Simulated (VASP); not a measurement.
# HfS2 in VASP: a series of runs

The runs below take HfS2 through single point, with PBE+D3(BJ).

All numbers are computed with VASP 6.6.1; they aren't measurements. Logs are shortened: lines on timing, memory, paths and dates and some standing lists are left out, and cuts for length are marked.

### 1 The cell of the first run

The cell holds a slab with vacuum, 3 atoms: a = 3.784 Å, b = 3.784 Å, c = 21.209 Å, α = 90.00°, β = 90.00°, γ = 120.00°.

### 2 Single point, PBE+D3(BJ)

The input, INCAR:

```
SYSTEM = HfS2
  PREC = Accurate
  ENCUT = 400
  EDIFF = 1E-6
  ISMEAR = 0
  SIGMA = 0.05
  LREAL = .FALSE.
  LASPH = .TRUE.
  NELM = 120
  ALGO = Normal
  ISIF = 2
  LWAVE = .FALSE.
  LCHARG = .TRUE.
  LDIPOL = .TRUE.
  IDIPOL = 3
  DIPOL = 0.5 0.5 0.500
  GGA = PE
  IVDW = 12
  LELF = .TRUE.
  LVHAR = .TRUE.
  LVACPOTAV = .TRUE.
  NBANDS = 18
  GGA_COMPAT = .FALSE.
  NELMDL = -8
```

The input, KPOINTS:

```
Automatic mesh
0
G
  12 12 1
  0 0 0
```

The input, POSCAR:

```
HfS2
1.0
    3.7835880000      0.0000000000      0.0000000000
   -1.8917940000      3.2766833300      0.0000000000
    0.0000000000      0.0000000000     21.2090921442
Hf S
1 2
Direct
    0.0000000000      0.0000000000      0.5000000000
    0.3333333300      0.6666666700      0.5756536895
    0.6666666700      0.3333333300      0.4243463105
```

Potentials or basis: VASP PAW PBE potentials, release 64 (Hf_pv, S).

The run is started by

```
$ cat potpaw_PBE.64/Hf_pv/POTCAR potpaw_PBE.64/S/POTCAR > POTCAR
$ mpirun -np 1 vasp_std > vasp.out
```

OUTCAR:

```text
SYSTEM = HfS2
   PREC = Accurate
   ENCUT = 400
   EDIFF = 1E-6
   ISMEAR = 0
   LREAL = .FALSE.
   LASPH = .TRUE.
   NELM = 120
   ISIF = 2
   GGA = PE
   IVDW = 12
   NELMDL = -8
 IVDW          = 12

 ion  position               nearest neighbor table
   1  0.000  0.000  0.500-   2 2.71   3 2.71   3 2.71   2 2.71   3 2.71   2 2.71
   2  0.333  0.667  0.576-   1 2.71   1 2.71   1 2.71
   3  0.667  0.333  0.424-   1 2.71   1 2.71   1 2.71

  LATTYP: Found a hexagonal cell.
 ALAT       =     3.7835880000
 C/A-ratio  =     5.6055501139

  Lattice vectors:

 A1 = (   3.7835880000,   0.0000000000,   0.0000000000)
 A2 = (  -1.8917940000,   3.2766833300,   0.0000000000)
 A3 = (   0.0000000000,   0.0000000000,  21.2090921442)

Analysis of symmetry for initial positions (statically):
=====================================================================
 Subroutine PRICEL returns:
 Original cell was already a primitive cell.

 Routine SETGRP: Setting up the symmetry group for a
 hexagonal supercell.

 Subroutine GETGRP returns: Found 12 space group operations
 (whereof 12 operations were pure point group operations)
 out of a pool of 24 trial point group operations.

The static configuration has the point symmetry D_3d.

Analysis of symmetry for dynamics (positions and initial velocities):
=====================================================================
 Subroutine PRICEL returns:
 Original cell was already a primitive cell.

 Routine SETGRP: Setting up the symmetry group for a
 hexagonal supercell.

 Subroutine GETGRP returns: Found 12 space group operations
 (whereof 12 operations were pure point group operations)
 out of a pool of 24 trial point group operations.

The dynamic configuration has the point symmetry D_3d.

 Subroutine INISYM returns: Found 12 space group operations
 (whereof 12 operations are pure point group operations),
 and found     1 'primitive' translations

----------------------------------------------------------------------------------------

                                     Primitive cell

  volume of cell :     262.9423

  direct lattice vectors                    reciprocal lattice vectors
     3.783588000  0.000000000  0.000000000     0.264299390  0.152593324  0.000000000
    -1.891794000  3.276683330  0.000000000     0.000000000  0.305186647  0.000000000
     0.000000000  0.000000000 21.209092144     0.000000000  0.000000000  0.047149590

  length of vectors
     3.783588000  3.783588004 21.209092144     0.305186648  0.305186647  0.047149590

  position of ions in fractional coordinates (direct lattice)
     0.000000000  0.000000000  0.500000000
     0.333333330  0.666666670  0.575653690
     0.666666670  0.333333330  0.424346310

  ion indices of the primitive-cell ions
   primitive index   ion index
                 1           1
                 2           2
                 3           3

----------------------------------------------------------------------------------------

 KPOINTS: Automatic mesh

Automatic generation of k-mesh.
 Grid dimensions read from file:
 generate k-points for:   12   12    1

 Generating k-lattice:

  Cartesian coordinates                     Fractional coordinates (reciprocal lattice)
     0.022024949  0.012716110  0.000000000     0.083333333  0.000000000  0.000000000
     0.000000000  0.025432221  0.000000000     0.000000000  0.083333333  0.000000000
     0.000000000  0.000000000  0.047149590     0.000000000  0.000000000  1.000000000

  Length of vectors
     0.025432221  0.025432221  0.047149590

  Shift w.r.t. Gamma in fractional coordinates (k-lattice)
     0.000000000  0.000000000  0.000000000

 Subroutine IBZKPT returns following result:
 ===========================================

 Found     19 irreducible k-points:

 Following reciprocal coordinates:
            Coordinates               Weight
  0.000000  0.000000  0.000000      1.000000
  0.083333 -0.000000  0.000000      6.000000
  0.166667 -0.000000  0.000000      6.000000
  0.250000 -0.000000  0.000000      6.000000
  0.333333 -0.000000  0.000000      6.000000
  0.416667 -0.000000  0.000000      6.000000
[... 11 lines left out ...]
  0.333333  0.250000  0.000000     12.000000
  0.333333  0.333333  0.000000      2.000000
   k-points           NKPTS =     19   k-points in BZ     NKDIM =     19   number of bands    NBANDS=     18
   number of dos      NEDOS =    301   number of ions     NIONS =      3
   total plane-waves  NPLWV = 109760
   dimension x,y,z NGX =    28 NGY =   28 NGZ =  140
   dimension x,y,z NGXF=    56 NGYF=   56 NGZF=  280
   ions per type =               1   2
   NGX,Y,Z   is equivalent  to a cutoff of  12.30, 12.30, 10.97 a.u.
   NGXF,Y,Z  is equivalent  to a cutoff of  24.61, 24.61, 21.95 a.u.
 SYSTEM =  HfS2
   PREC   = accura    normal or accurate (medium, high low for compatibility)
   ISTART =      0    job   : 0-new  1-cont  2-samecut
   ICHARG =      2    charge: 1-file 2-atom 10-const
   ISPIN  =      1    spin polarized calculation?
   LNONCOLLINEAR =      F non collinear calculations
   LSORBIT =      F    spin-orbit coupling
   LASPH  =      T    aspherical Exc in radial PAW
   ENCUT  =  400.0 eV  29.40 Ry    5.42 a.u.   6.17  6.17 34.59*2*pi/ulx,y,z
   NELM   =    120;   NELMIN=  2; NELMDL= -8     # of ELM steps
   EDIFF  = 0.1E-05   stopping-criterion for ELM
   LREAL  =      F    real-space projection
   EDIFFG = 0.1E-04   stopping-criterion for IOM
   NSW    =      0    number of steps for IOM
   IBRION =     -1    ionic relax: 0-MD 1-quasi-New 2-CG
   NFREE  =      0    steps in history (QN), initial steepest desc. (CG)
   ISIF   =      2    stress and relaxation
   ISYM   =      2    0-nonsym 1-usesym 2-fastsym
   POTIM  = 0.5000    time-step for ionic-motion
   TEBEG  =    0.0;   TEEND  =   0.0 temperature during run
   PSTRESS=    0.0 pullay stress
   NELECT =      22.0000    total number of electrons
   NUPDOWN=      -1.0000    fix difference up-down
   EMIN   =  10.00;   EMAX   =-10.00  energy-range for DOS
   EFERMI =   0.00;   METHOD = LEGACY
   ISMEAR =     0;   SIGMA  =   0.05  broadening in eV -4-tet -1-fermi 0-gaus
   EFERMI_NEDOS =   21; number of points for ismear=-14 and -15
   IALGO  =     38    algorithm
   IMIX   =      4    mixing-type and parameters
     AMIX     =   0.40;   BMIX     =  1.00
     AMIX_MAG =   1.60;   BMIX_MAG =  1.00
  volume/ion in A,a.u.               =      87.65       591.47
  Fermi-wavevector in a.u.,A,eV,Ry     =   0.716026  1.353093  6.975619  0.512694
  Thomas-Fermi vector in A             =   1.804340
   LORBIT       =      0    0 simple, 1 ext, 2 COOP (PROOUT), +10 PAW based schemes
   GGA     = PE    functional components
   LHFCALC =     F    Hartree Fock is set to
   AEXX    =    0.0000 exact exchange contribution
   IVDW    =    12    specifies the selected vdW correction
   LEPSILON=     F    determine dielectric tensor
   LRPA    =     F    only Hartree local field effects (RPA)
 non-spin polarized calculation
 Gauss-broadening in eV      SIGMA  =   0.05
  energy-cutoff  :      400.00
  volume of cell :      262.94
 maximum number of plane-waves:      4806
 NGX is ok and might be reduce to    28
   NGX = 13   NGY = 13   NGZ = 69

 dipolmoment           0.000000      0.000000      0.000000 electrons x Angstroem

 number of electron      22.0000002 magnetization

 dipolmoment           0.000000      0.000000     -0.000000 electrons x Angstroem

 Free energy of the ion-electron system (eV)
  ---------------------------------------------------
  ext. energy  EPLUGINS =         0.00000000
  ---------------------------------------------------
  free energy    TOTEN  =       -22.34009856 eV

  energy without entropy =      -22.34009856  energy(sigma->0) =      -22.34009856

 E-fermi :  -3.6768     XC(G=0):  -3.0951

 val. band max:       -3.9908416543   @ k =   0.0000   0.0000   0.0000
 cond. band min:      -2.8769040218   @ k =   0.5000  -0.0000   0.0000
 fundamental gap:      1.1139376326
 Fermi energy:        -3.6768204635

 k-point     1 :       0.0000    0.0000    0.0000
  band No.  band energies     occupation
      1     -35.2338      2.00000
      2     -35.1885      2.00000
      3     -35.1885      2.00000
      4     -16.0692      2.00000
      5     -15.1957      2.00000
      6      -7.6549      2.00000
[... 10 lines left out ...]
     17       0.6940      0.00000
     18       1.8788      0.00000

 k-point     2 :       0.0833   -0.0000    0.0000
  band No.  band energies     occupation
      1     -35.2326      2.00000
      2     -35.1952      2.00000
      3     -35.1901      2.00000
      4     -16.0116      2.00000
      5     -15.1899      2.00000
      6      -7.5801      2.00000
[... 10 lines left out ...]
     17       0.8716      0.00000
     18       2.3195      0.00000

 k-point     3 :       0.1667   -0.0000    0.0000
  band No.  band energies     occupation
      1     -35.2294      2.00000
      2     -35.2137      2.00000
      3     -35.1944      2.00000
      4     -15.8500      2.00000
      5     -15.1736      2.00000
      6      -7.3821      2.00000
[... 10 lines left out ...]
     17       1.5222      0.00000
     18       2.6560      0.00000

 k-point     4 :       0.2500   -0.0000    0.0000
  band No.  band energies     occupation
      1     -35.2390      2.00000
      2     -35.2248      2.00000
      3     -35.2004      2.00000
      4     -15.6195      2.00000
      5     -15.1473      2.00000
      6      -7.2109      2.00000
[... 10 lines left out ...]
     17       2.1946      0.00000
     18       2.8405      0.00000

 k-point     5 :       0.3333   -0.0000    0.0000
  band No.  band energies     occupation
      1     -35.2639      2.00000
      2     -35.2203      2.00000
      3     -35.2064      2.00000
      4     -15.3874      2.00000
      5     -15.1028      2.00000
      6      -7.4572      2.00000
[... 10 lines left out ...]
     17       2.1543      0.00000
     18       2.6224      0.00000

 k-point     6 :       0.4167   -0.0000    0.0000
  band No.  band energies     occupation
      1     -35.2821      2.00000
      2     -35.2171      2.00000
      3     -35.2107      2.00000
      4     -15.2523      2.00000
      5     -15.0194      2.00000
      6      -7.8553      2.00000
[... 10 lines left out ...]
     17       1.7412      0.00000
     18       2.2239      0.00000

 k-point     7 :       0.5000   -0.0000    0.0000
  band No.  band energies     occupation
      1     -35.2887      2.00000
      2     -35.2159      2.00000
      3     -35.2123      2.00000
      4     -15.2210      2.00000
      5     -14.9665      2.00000
      6      -8.0170      2.00000
[... 10 lines left out ...]
     17       1.9204      0.00000
     18       1.9508      0.00000

 k-point     8 :       0.0833    0.0833    0.0000
  band No.  band energies     occupation
      1     -35.2304      2.00000
      2     -35.2075      2.00000
      3     -35.1934      2.00000
      4     -15.9019      2.00000
      5     -15.1790      2.00000
      6      -7.4417      2.00000
[... 10 lines left out ...]
     17       1.3506      0.00000
     18       2.5639      0.00000
[... 124 lines left out ...]
     17       2.5087      0.00000
     18       3.3129      0.00000

 k-point    15 :       0.3333    0.1667    0.0000
  band No.  band energies     occupation
      1     -35.2758      2.00000
      2     -35.2254      2.00000
      3     -35.2158      2.00000
      4     -15.1636      2.00000
      5     -15.0324      2.00000
      6      -7.6230      2.00000
[... 10 lines left out ...]
     17       2.2961      0.00000
     18       3.0400      0.00000

 k-point    16 :       0.4167    0.1667    0.0000
  band No.  band energies     occupation
      1     -35.2802      2.00000
      2     -35.2281      2.00000
      3     -35.2149      2.00000
      4     -15.1421      2.00000
      5     -14.9810      2.00000
      6      -7.7449      2.00000
[... 10 lines left out ...]
     17       2.2547      0.00000
     18       2.9100      0.00000

 k-point    17 :       0.2500    0.2500    0.0000
  band No.  band energies     occupation
      1     -35.2697      2.00000
      2     -35.2316      2.00000
      3     -35.2158      2.00000
      4     -15.1189      2.00000
      5     -15.0798      2.00000
      6      -7.4100      2.00000
[... 10 lines left out ...]
     17       2.6007      0.00000
     18       3.5981      0.00000

 k-point    18 :       0.3333    0.2500    0.0000
  band No.  band energies     occupation
      1     -35.2706      2.00000
      2     -35.2419      2.00000
      3     -35.2143      2.00000
      4     -15.0738      2.00000
      5     -15.0119      2.00000
      6      -7.4428      2.00000
[... 10 lines left out ...]
     17       2.5863      0.00000
     18       3.6869      0.00000

 k-point    19 :       0.3333    0.3333    0.0000
  band No.  band energies     occupation
      1     -35.2583      2.00000
      2     -35.2583      2.00000
      3     -35.2137      2.00000
      4     -15.0226      2.00000
      5     -15.0226      2.00000
      6      -7.2099      2.00000
[... 10 lines left out ...]
     17       2.6788      0.00000
     18       4.3521      0.00000

------------------------ aborting loop because EDIFF is reached ----------------------------------------

 Edisp (eV)   -0.60025

 E8    (eV) :    -0.2750

  FORCE on cell =-STRESS in cart. coord.  units (eV):
  Direction    XX          YY          ZZ          XY          YZ          ZX
  --------------------------------------------------------------------------------------
  -------------------------------------------------------------------------------------
  Total      -6.09720    -6.09720    -6.95961     0.00000     0.00000    -0.00000
  in kB     -37.15188   -37.15188   -42.40677     0.00000     0.00000    -0.00000
  external pressure =      -38.90 kB  Pullay stress =        0.00 kB

 VOLUME and BASIS-vectors are now :
 -----------------------------------------------------------------------------
  energy-cutoff  :      400.00
  volume of cell :      262.94
      direct lattice vectors                 reciprocal lattice vectors
     3.783588000  0.000000000  0.000000000     0.264299390  0.152593324  0.000000000
    -1.891794000  3.276683330  0.000000000     0.000000000  0.305186647  0.000000000
     0.000000000  0.000000000 21.209092144     0.000000000  0.000000000  0.047149590

 POSITION                                       TOTAL-FORCE (eV/Angst)
 -----------------------------------------------------------------------------------
      0.00000      0.00000     10.60455         0.000000      0.000000      0.000000
     -0.00000      2.18446     12.20909         0.000000      0.000000     -2.161932
      1.89179      1.09223      9.00000        -0.000000     -0.000000      2.161932
 -----------------------------------------------------------------------------------
    total drift:                               -0.000000     -0.000000     -0.000000

  FREE ENERGIE OF THE ION-ELECTRON SYSTEM (eV)
  ---------------------------------------------------
  free  energy   TOTEN  =       -22.9403452296 eV

  energy  without entropy=      -22.9403452296  energy(sigma->0) =      -22.94034523

 vacuum level on the upper side and lower side of the slab         2.521         2.521
```

It took 3.2 min on 1 thread of Intel Xeon (Emerald Rapids), shared host; peak memory 0.34 GiB.

Results:

| Item | Value |
| --- | --- |
| Free energy | -22.9403 eV |
| Largest force | 2.162 eV/Å |
| Band gap on the k mesh | 1.11 eV (least direct gap 1.97 eV) |
| Dispersion energy per atom | -0.200 eV |

Forces in eV/Å, atoms in the order of the input:
```
Hf   0.000  0.000  0.000
S    0.000  0.000 -2.162
S    0.000  0.000  2.162
```

Caveat: spin-orbit coupling is left out, which moves the levels of the heavy elements.

### 3 Single point, PBE+D3(BJ)

This run uses another cell than the first one.

The input, INCAR:

```
  ALGO = Normal
  DIPOL = 0.5 0.5 0.500
  EDIFF = 1E-6
  ENCUT = 400
  GGA = PE
  GGA_COMPAT = False
  IDIPOL = 3
  ISIF = 2
  ISMEAR = 0
  IVDW = 12
  LASPH = True
  LCHARG = True
  LDIPOL = True
  LELF = True
  LREAL = False
  LVACPOTAV = True
  LVHAR = True
  LWAVE = False
  NBANDS = 18
  NELM = 120
  NELMDL = -8
  PREC = Accurate
  SIGMA = 0.05
```

The input, KPOINTS:

```
k-points
0
Gamma
  12 12 1
```

The input, POSCAR:

```
HfS2
1.0
    3.6178434459      0.0000000000      0.0000000000
   -1.8089217229      3.1331443310      0.0000000000
    0.0000000000      0.0000000000     21.2090921442
Hf S
1 2
Direct
    0.0000000000      0.0000000000      0.5000003661
    0.3333333333      0.6666666667      0.5686287847
    0.6666666667      0.3333333333      0.4313708492
```

Potentials or basis: VASP PAW PBE potentials, release 64 (Hf_pv, S).

The run is started by

```
$ cat potpaw_PBE.64/Hf_pv/POTCAR potpaw_PBE.64/S/POTCAR > POTCAR
$ mpirun -np 1 vasp_std > vasp.out
```

OUTCAR:

```text
EDIFF = 1E-6
   ENCUT = 400
   GGA = PE
   ISIF = 2
   ISMEAR = 0
   IVDW = 12
   LASPH = True
   LREAL = False
   NELM = 120
   NELMDL = -8
   PREC = Accurate
 IVDW          = 12

 ion  position               nearest neighbor table
   1  0.000  0.000  0.500-   2 2.55   2 2.55   2 2.55   3 2.55   3 2.55   3 2.55
   2  0.333  0.667  0.569-   1 2.55   1 2.55   1 2.55
   3  0.667  0.333  0.431-   1 2.55   1 2.55   1 2.55

  LATTYP: Found a hexagonal cell.
 ALAT       =     3.6178434459
 C/A-ratio  =     5.8623576341

  Lattice vectors:

[... 589 lines left out ...]
  FORCE on cell =-STRESS in cart. coord.  units (eV):
  Direction    XX          YY          ZZ          XY          YZ          ZX
  --------------------------------------------------------------------------------------
  -------------------------------------------------------------------------------------
  Total      -0.25662    -0.25662    -0.21097    -0.00000     0.00000     0.00000
  in kB      -1.71024    -1.71024    -1.40600    -0.00000     0.00000     0.00000
  external pressure =       -1.61 kB  Pullay stress =        0.00 kB

 VOLUME and BASIS-vectors are now :
 -----------------------------------------------------------------------------
  energy-cutoff  :      400.00
  volume of cell :      240.41
      direct lattice vectors                 reciprocal lattice vectors
     3.617843446  0.000000000  0.000000000     0.276407759  0.159584094  0.000000000
    -1.808921723  3.133144331  0.000000000     0.000000000  0.319168188  0.000000000
     0.000000000  0.000000000 21.209092144     0.000000000  0.000000000  0.047149590

 POSITION                                       TOTAL-FORCE (eV/Angst)
 -----------------------------------------------------------------------------------
      0.00000      0.00000     10.60455        -0.000000      0.000000      0.000000
     -0.00000      2.08876     12.06010         0.000000     -0.000000     -0.063196
      1.80892      1.04438      9.14898        -0.000000      0.000000      0.063196
 -----------------------------------------------------------------------------------
    total drift:                                0.000000     -0.000000      0.000416

  FREE ENERGIE OF THE ION-ELECTRON SYSTEM (eV)
  ---------------------------------------------------
  free  energy   TOTEN  =       -23.6051613699 eV

  energy  without entropy=      -23.6051613699  energy(sigma->0) =      -23.60516137

 vacuum level on the upper side and lower side of the slab         2.653         2.653
```

It took 61 s on 1 thread of Intel Xeon 8481C, shared host; peak memory 0.28 GiB.

What came out:

- Free energy: -23.6052 eV
- Largest force: 0.063 eV/Å
- Band gap on the k mesh: 1.22 eV (least direct gap 2.08 eV)
- Dispersion energy per atom: -0.229 eV

Forces on the atoms (eV/Å):
```
Hf   0.000  0.000  0.000
S    0.000  0.000 -0.063
S    0.000  0.000  0.063
```

Caveat: spin-orbit coupling is left out, which moves the levels of the heavy elements.
